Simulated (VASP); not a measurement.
# NbCrCl (P4/nmm) in VASP: relaxation of cell and atoms with PBE

Aim: the relaxation of cell and atoms of NbCrCl with PBE.

Everything below comes from runs of VASP 6.6.1. Logs are shortened: lines on timing, memory, paths and dates and some standing lists are left out, and cuts for length are marked.

### 1 The cell of the first run

It takes space group P4/nmm (No. 129, tetragonal). Conventional cell: a = 3.241 Å, b = 3.241 Å, c = 10.935 Å, α = 90.00°, β = 90.00°, γ = 90.00°. Within 3.5 Å of Nb (site symmetry 4mm) lie 4 Cr at 2.69 Å and 4 Cl at 2.69 Å and 4 Nb at 3.24 Å. Cr (site symmetry -4m2) has 4 Cr at 2.29 Å and 4 Nb at 2.69 Å within 3.0 Å. Cl (site symmetry 4mm) has 4 Nb at 2.69 Å and 4 Cl at 3.24 Å within 3.6 Å.

The cell was generated, and may not be a known phase.

### 2 Relaxation of cell and atoms, PBE

INCAR

```
SYSTEM = NbCrCl
PREC = Accurate
ENCUT = 600
EDIFF = 1E-6
ISMEAR = 0
SIGMA = 0.1
LREAL = .FALSE.
LASPH = .TRUE.
NELM = 80
ALGO = Normal
ISIF = 3
LWAVE = .FALSE.
LCHARG = .FALSE.
GGA = PE
IBRION = 2
NSW = 100
EDIFFG = -0.01
```

KPOINTS

```
regular mesh
0
G
  12 12 4
  0 0 0
```

POSCAR

```
NbCrCl
1.0
    3.2413842296      0.0000000000      0.0000000000
    0.0000000000      3.2413842296      0.0000000000
    0.0000000000      0.0000000000     10.9345851532
Nb Cr Cl
2 2 2
Direct
    0.5000000000      0.0000000000      0.1961176236
    0.0000000000      0.5000000000      0.8038823764
    0.5000000000      0.5000000000      0.0000000000
    0.0000000000      0.0000000000      0.0000000000
    0.0000000000      0.5000000000      0.3257505636
    0.5000000000      0.0000000000      0.6742494364
```

Potentials or basis: VASP PAW PBE potentials, release 64 (Nb_sv, Cr_pv, Cl).

Command:

```sh
$ cat potpaw_PBE.64/Nb_sv/POTCAR potpaw_PBE.64/Cr_pv/POTCAR potpaw_PBE.64/Cl/POTCAR > POTCAR
$ mpirun -np 1 vasp_std > vasp.out
```

OUTCAR:

```text
SYSTEM = NbCrCl
   PREC = Accurate
   ENCUT = 600
   EDIFF = 1E-6
   ISMEAR = 0
   LREAL = .FALSE.
   LASPH = .TRUE.
   NELM = 80
   ISIF = 3
   GGA = PE
   IBRION = 2
   NSW = 100
   EDIFFG = -0.01

 ion  position               nearest neighbor table
   1  0.500  0.000  0.196-   3 2.69   4 2.69   3 2.69   4 2.69   5 2.69   5 2.69   5 2.69   5 2.69

   2  0.000  0.500  0.804-   3 2.69   4 2.69   4 2.69   3 2.69   6 2.69   6 2.69   6 2.69   6 2.69

   3  0.500  0.500  0.000-   4 2.29   4 2.29   4 2.29   4 2.29   2 2.69   2 2.69   1 2.69   1 2.69

   4  0.000  0.000  0.000-   3 2.29   3 2.29   3 2.29   3 2.29   2 2.69   1 2.69   1 2.69   2 2.69

   5  0.000  0.500  0.326-   1 2.69   1 2.69   1 2.69   1 2.69
   6  0.500  0.000  0.674-   2 2.69   2 2.69   2 2.69   2 2.69

  LATTYP: Found a simple tetragonal cell.
 ALAT       =     3.2413842296
 C/A-ratio  =     3.3734307255

  Lattice vectors:

 A1 = (   3.2413842296,   0.0000000000,   0.0000000000)
 A2 = (   0.0000000000,   3.2413842296,   0.0000000000)
 A3 = (   0.0000000000,   0.0000000000,  10.9345851532)

Analysis of symmetry for initial positions (statically):
=====================================================================
 Subroutine PRICEL returns:
 Original cell was already a primitive cell.

 Routine SETGRP: Setting up the symmetry group for a
 simple tetragonal supercell.

 Subroutine GETGRP returns: Found 16 space group operations
 (whereof  8 operations were pure point group operations)
 out of a pool of 16 trial point group operations.

The static configuration has the point symmetry D_2d.
 The point group associated with its full space group is D_4h.

Analysis of symmetry for dynamics (positions and initial velocities):
=====================================================================
 Subroutine PRICEL returns:
 Original cell was already a primitive cell.

 Routine SETGRP: Setting up the symmetry group for a
 simple tetragonal supercell.

 Subroutine GETGRP returns: Found 16 space group operations
 (whereof  8 operations were pure point group operations)
 out of a pool of 16 trial point group operations.

The dynamic configuration has the point symmetry D_2d.
 The point group associated with its full space group is D_4h.

 Subroutine INISYM returns: Found 16 space group operations
 (whereof  8 operations are pure point group operations),
 and found     1 'primitive' translations

----------------------------------------------------------------------------------------

                                     Primitive cell

  volume of cell :     114.8850

  direct lattice vectors                    reciprocal lattice vectors
     3.241384230  0.000000000  0.000000000     0.308510170  0.000000000  0.000000000
     0.000000000  3.241384230  0.000000000     0.000000000  0.308510170  0.000000000
     0.000000000  0.000000000 10.934585153     0.000000000  0.000000000  0.091452944

  length of vectors
     3.241384230  3.241384230 10.934585153     0.308510170  0.308510170  0.091452944

  position of ions in fractional coordinates (direct lattice)
     0.500000000  0.000000000  0.196117624
     0.000000000  0.500000000  0.803882376
     0.500000000  0.500000000  0.000000000
     0.000000000  0.000000000  0.000000000
     0.000000000  0.500000000  0.325750564
     0.500000000  0.000000000  0.674249436

  ion indices of the primitive-cell ions
   primitive index   ion index
                 1           1
                 2           2
                 3           3
                 4           4
                 5           5
                 6           6

----------------------------------------------------------------------------------------

 KPOINTS: regular mesh

Automatic generation of k-mesh.
 Grid dimensions read from file:
 generate k-points for:   12   12    4

 Generating k-lattice:

  Cartesian coordinates                     Fractional coordinates (reciprocal lattice)
     0.025709181  0.000000000  0.000000000     0.083333333  0.000000000  0.000000000
     0.000000000  0.025709181  0.000000000     0.000000000  0.083333333  0.000000000
     0.000000000  0.000000000  0.022863236     0.000000000  0.000000000  0.250000000

  Length of vectors
     0.025709181  0.025709181  0.022863236

  Shift w.r.t. Gamma in fractional coordinates (k-lattice)
     0.000000000  0.000000000  0.000000000

 Subroutine IBZKPT returns following result:
 ===========================================

 Found     84 irreducible k-points:

 Following reciprocal coordinates:
            Coordinates               Weight
  0.000000  0.000000  0.000000      1.000000
  0.083333  0.000000  0.000000      4.000000
  0.166667  0.000000  0.000000      4.000000
  0.250000  0.000000  0.000000      4.000000
  0.333333  0.000000  0.000000      4.000000
  0.416667  0.000000  0.000000      4.000000
[... 16 lines left out ...]
  0.333333  0.333333  0.000000      4.000000
  0.416667  0.333333  0.000000      8.000000
 [... further k-points ...]
   k-points           NKPTS =     84   k-points in BZ     NKDIM =     84   number of bands    NBANDS=     38
   number of dos      NEDOS =    301   number of ions     NIONS =      6
   total plane-waves  NPLWV =  70560
   dimension x,y,z NGX =    28 NGY =   28 NGZ =   90
   dimension x,y,z NGXF=    56 NGYF=   56 NGZF=  180
   ions per type =               2   2   2
   NGX,Y,Z   is equivalent  to a cutoff of  14.36, 14.36, 13.68 a.u.
   NGXF,Y,Z  is equivalent  to a cutoff of  28.72, 28.72, 27.37 a.u.
 SYSTEM =  NbCrCl
   PREC   = accura    normal or accurate (medium, high low for compatibility)
   ISTART =      0    job   : 0-new  1-cont  2-samecut
   ICHARG =      2    charge: 1-file 2-atom 10-const
   ISPIN  =      1    spin polarized calculation?
   LNONCOLLINEAR =      F non collinear calculations
   LSORBIT =      F    spin-orbit coupling
   LASPH  =      T    aspherical Exc in radial PAW
   ENCUT  =  600.0 eV  44.10 Ry    6.64 a.u.   6.47  6.47 21.84*2*pi/ulx,y,z
   NELM   =     80;   NELMIN=  2; NELMDL= -5     # of ELM steps
   EDIFF  = 0.1E-05   stopping-criterion for ELM
   LREAL  =      F    real-space projection
   EDIFFG = -.1E-01   stopping-criterion for IOM
   NSW    =    100    number of steps for IOM
   IBRION =      2    ionic relax: 0-MD 1-quasi-New 2-CG
   NFREE  =      1    steps in history (QN), initial steepest desc. (CG)
   ISIF   =      3    stress and relaxation
   ISYM   =      2    0-nonsym 1-usesym 2-fastsym
   POTIM  = 0.5000    time-step for ionic-motion
   TEBEG  =    0.0;   TEEND  =   0.0 temperature during run
   PSTRESS=    0.0 pullay stress
   NELECT =      64.0000    total number of electrons
   NUPDOWN=      -1.0000    fix difference up-down
   EMIN   =  10.00;   EMAX   =-10.00  energy-range for DOS
   EFERMI =   0.00;   METHOD = LEGACY
   ISMEAR =     0;   SIGMA  =   0.10  broadening in eV -4-tet -1-fermi 0-gaus
   EFERMI_NEDOS =   21; number of points for ismear=-14 and -15
   IALGO  =     38    algorithm
   IMIX   =      4    mixing-type and parameters
     AMIX     =   0.40;   BMIX     =  1.00
     AMIX_MAG =   1.60;   BMIX_MAG =  1.00
  volume/ion in A,a.u.               =      19.15       129.21
  Fermi-wavevector in a.u.,A,eV,Ry     =   1.347040  2.545536 24.687986  1.814516
  Thomas-Fermi vector in A             =   2.474823
   LORBIT       =      0    0 simple, 1 ext, 2 COOP (PROOUT), +10 PAW based schemes
   GGA     = PE    functional components
   LHFCALC =     F    Hartree Fock is set to
   AEXX    =    0.0000 exact exchange contribution
   IVDW    =     0    specifies the selected vdW correction
   LEPSILON=     F    determine dielectric tensor
   LRPA    =     F    only Hartree local field effects (RPA)
 conjugate gradient relaxation of ions
 non-spin polarized calculation
 Gauss-broadening in eV      SIGMA  =   0.10
  energy-cutoff  :      600.00
  volume of cell :      114.89
 maximum number of plane-waves:      3875
 NGX is ok and might be reduce to    28

--------------------------------------- Ionic step        1  -------------------------------------------

 number of electron      64.0000005 magnetization

 Free energy of the ion-electron system (eV)
  ---------------------------------------------------
  ext. energy  EPLUGINS =         0.00000000
  ---------------------------------------------------
  free energy    TOTEN  =       -44.08377871 eV

  energy without entropy =      -44.05956631  energy(sigma->0) =      -44.07167251

------------------------ aborting loop because EDIFF is reached ----------------------------------------

  FORCE on cell =-STRESS in cart. coord.  units (eV):
  Direction    XX          YY          ZZ          XY          YZ          ZX
  --------------------------------------------------------------------------------------
  -------------------------------------------------------------------------------------
  Total       -0.1503985     -0.1503985     -0.3942890      0.0000000      0.0000000      0.0000000
  in kB       -2.0974461     -2.0974461     -5.4987236      0.0000000      0.0000000      0.0000000
  external PRESSURE =      -3.2312053 kB  Pullay stress =       0.0000000 kB
[... 265 lines left out ...]
  energy  without entropy=      -44.0609175244  energy(sigma->0) =      -44.07291601

--------------------------------------- Ionic step        8  -------------------------------------------

 number of electron      64.0000004 magnetization

 Free energy of the ion-electron system (eV)
  ---------------------------------------------------
  ext. energy  EPLUGINS =         0.00000000
  ---------------------------------------------------
  free energy    TOTEN  =       -44.08498230 eV

  energy without entropy =      -44.06104971  energy(sigma->0) =      -44.07301600

 E-fermi :   7.4872     XC(G=0): -10.5049

 val. band max:        7.4577388175   @ k =   0.3333   0.1667   0.0000
 cond. band min:       7.4927056017   @ k =   0.4167   0.4167   0.5000
 fundamental gap:      0.0349667842
 Fermi energy:         7.4871845754

 k-point     1 :       0.0000    0.0000    0.0000
  band No.  band energies     occupation
      1     -47.8115      2.00000
      2     -47.8098      2.00000
      3     -35.5514      2.00000
      4     -35.5514      2.00000
      5     -35.0638      2.00000
      6     -34.7699      2.00000
[... 973 lines left out ...]
     37       9.3427      0.00000
     38       9.4499      0.00000

 [... further k-points ...]

------------------------ aborting loop because EDIFF is reached ----------------------------------------

  FORCE on cell =-STRESS in cart. coord.  units (eV):
  Direction    XX          YY          ZZ          XY          YZ          ZX
  --------------------------------------------------------------------------------------
  -------------------------------------------------------------------------------------
  Total       -0.0281212     -0.0281212     -0.0129996      0.0000000      0.0000000      0.0000000
  in kB       -0.3933453     -0.3933453     -0.1818328      0.0000000      0.0000000      0.0000000
  external PRESSURE =      -0.3228411 kB  Pullay stress =       0.0000000 kB
[... 21 lines left out ...]
  FREE ENERGIE OF THE ION-ELECTRON SYSTEM (eV)
  ---------------------------------------------------
  free  energy   TOTEN  =       -44.0849823027 eV

  energy  without entropy=      -44.0610497064  energy(sigma->0) =      -44.07301600

 reached required accuracy - stopping structural energy minimisation
```

It took 59 min on 1 thread of Intel Xeon 8259CL, shared host; peak memory 0.56 GiB.

What came out:

| Item | Value |
| --- | --- |
| Free energy | -44.0850 eV |
| Relaxed volume | 19.09 Å³/atom |
| Relaxed cell | a = 3.242 Å, b = 3.242 Å, c = 10.896 Å, α = 90.00°, β = 90.00°, γ = 90.00° |
| Space group after relaxing (to 0.1 Å) | P4/nmm (No. 129) |
| Energy gained by relaxing | 0.2 meV/atom |
| Ionic steps | 8 |
| Pressure after relaxing | 0.0 GPa |
| Largest force after relaxing | 0.005 eV/Å |
| Band gap on the k mesh | zero (bands 32 and 33 overlap by 0.64 eV) |

Forces in eV/Å, atoms in the order of the input:
```
Nb   0.000  0.000  0.003
Nb   0.000  0.000 -0.003
Cr   0.000  0.000  0.000
Cr   0.000  0.000  0.000
Cl   0.000  0.000 -0.005
Cl   0.000  0.000  0.005
```

The path:
| step | energy change (eV) | largest force (eV/Å) | pressure (GPa) | volume (Å³) |
| --- | --- | --- | --- | --- |
| 1 | 0.0000 | 0.0712 | -0.32 | 114.89 |
| 2 | -0.0006 | 0.0653 | 0.33 | 114.24 |
| 3 | -0.0007 | 0.0491 | 0.18 | 114.44 |
| 4 | -0.0007 | 0.0458 | 0.10 | 114.49 |
| 5 | -0.0007 | 0.0480 | 0.08 | 114.48 |
| 6 | -0.0007 | 0.0492 | 0.10 | 114.46 |
| 7 | -0.0011 | 0.0207 | 0.02 | 114.51 |
| 8 | -0.0012 | 0.0053 | -0.03 | 114.54 |

Final structure:
```xyz
6
Lattice="3.2422 0.0000 0.0000 0.0000 3.2422 0.0000 0.0000 0.0000 10.8963" Properties=species:S:1:pos:R:3 pbc="T T T"
Nb    1.6211    0.0000    2.1414
Nb    0.0000    1.6211    8.7549
Cr    1.6211    1.6211    0.0000
Cr    0.0000    0.0000    0.0000
Cl    0.0000    1.6211    3.5436
Cl    1.6211    0.0000    7.3527
```

Caveat: this functional lacks dispersion, which binds layers or chains, so the pressure and a relaxed spacing across them are unreliable; the run has no spin polarisation.

The gap in the log of VASP goes by the Fermi energy; the results here count the filled bands.